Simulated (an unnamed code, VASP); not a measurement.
**TiCo3 in VASP and in the unnamed code**

Contents of INCAR:

```
SYSTEM = TiCo3
PREC     = Accurate       ! precision mode
ENCUT    = 520            ! plane-wave cutoff, eV
EDIFF    = 1E-6           ! SCF threshold, eV
ISMEAR   = 0              ! smearing method
SIGMA    = 0.1            ! smearing width, eV
LREAL    = .FALSE.        ! projectors in reciprocal space
LASPH    = .TRUE.         ! aspherical terms in the spheres
NELM     = 150            ! most SCF steps
ALGO     = Fast           ! electronic algorithm
ISIF     = 2              ! what is computed and relaxed
LWAVE    = .FALSE.        ! write WAVECAR
LCHARG   = .TRUE.         ! write CHGCAR
ISPIN    = 2              ! spin polarisation
MAGMOM   = -0.34 1.19 1.14 1.16 ! initial moments
LORBIT   = 11             ! projections on sites
LMAXMIX  = 4              ! l up to which the mixer works
GGA      = PS             ! functional
LELF     = .TRUE.         ! ELF
LVHAR    = .TRUE.       
NBANDS   = 32             ! bands
```

KPOINTS

```
Automatic mesh
0
G
  6 6 6
  0 0 0
```

Contents of POSCAR:

```
TiCo3
1.0
    3.6591064345      0.0754268660     -0.0052925882
    0.0754268660      3.6456468905     -0.0024109302
   -0.0052925882     -0.0024109302      3.5996722567
Ti Co
1 3
Direct
    0.0075993681     -0.0237615617     -0.0192210298
    0.0298564329      0.4917147949      0.5033253057
    0.4901663622      0.0268329772      0.5525157989
    0.4890078737      0.5601020124      0.0495260390
```

Input for the unnamed code:

```yaml
crystal:
  lattice:
    - [3.6591064345, 0.075426866, -0.0052925882]
    - [0.075426866, 3.6456468905, -0.0024109302]
    - [-0.0052925882, -0.0024109302, 3.5996722567]
  atoms:
    - { symbol: Ti, position: [0.0075993681, -0.0237615617, -0.0192210298], spin: -0.34 }
    - { symbol: Co, position: [0.0298564329, 0.4917147949, 0.5033253057], spin: 1.19 }
    - { symbol: Co, position: [0.4901663622, 0.0268329772, 0.5525157989], spin: 1.14 }
    - { symbol: Co, position: [0.4890078737, 0.5601020124, 0.049526039], spin: 1.16 }
basis:
  ecutwfc: 420
kpoints:
  mp_grid: { grid: [6, 6, 6] }
hamiltonian:
  xc: pbesol
scf:
  occupations: { method: gaussian, width: 0.1 }
output:
  forces: true
  stress: true
  eigenvalues: true
  populations: true
magnetization:
  spin_polarized: true
```

Change from the starting cell: kmesh displaced: [6, 6, 6] Gamma-centred.

Alike in both runs: task single point; functional PBEsol; k mesh 6 × 6 × 6; occupations gaussian, width 0.1 eV; collinear spin.

|  | VASP | unnamed code |
| --- | --- | --- |
| version | VASP 6.6.1 | unnamed code |
| potentials or method | VASP PAW PBE potentials, release 64 (Ti_sv, Co), cutoff 520 eV | scalar-relativistic, plane waves, PAW |
| valence electrons in the cell | 39 | 63 |

```tsv
	VASP	unnamed code	unnamed code less VASP
gap on the k mesh at the Fermi level (eV)	none	none	-
pressure (GPa)	-7.6	-7.2	+0.38
traceless stress, the component that is largest in VASP (GPa)	-5.41	-5.48	-0.075
rms of the force components (eV/Å)	0.879	0.890	+0.0113
net moment per atom (μB)	0.68	0.68	+0.001
size of the moment on the site where the two differ most (μB)	0.38	0.30	-0.073
```

VASP's potentials were made for PBE, not for PBEsol. Site moments also hang on the region over which each program counts them. Atom by atom the forces differ by 0.015 eV/Å (rms over components). A gap of «none» marks a metal or a gap that the smearing closes. The functional is the same, so the differences come from potentials, cutoffs and numerics. VASP's potentials hold 39 valence electrons a cell and the unnamed code's 63, so a difference there can come from the potentials and not from the codes.

Time and hardware:

- unnamed code: 104 s of wall time on 1 thread of an Intel Xeon Platinum 8259CL (Skylake/Cascade Lake), started by `dft run input.yaml --threads 1 --pin off --max-ram 2560MiB --backend cpu --events-out ev --progress --plain --runs-dir out`.

Each time is that of a single run on a host shared with other jobs, which can slow it. A time includes anything else that the run computed. The unnamed code was a development build.
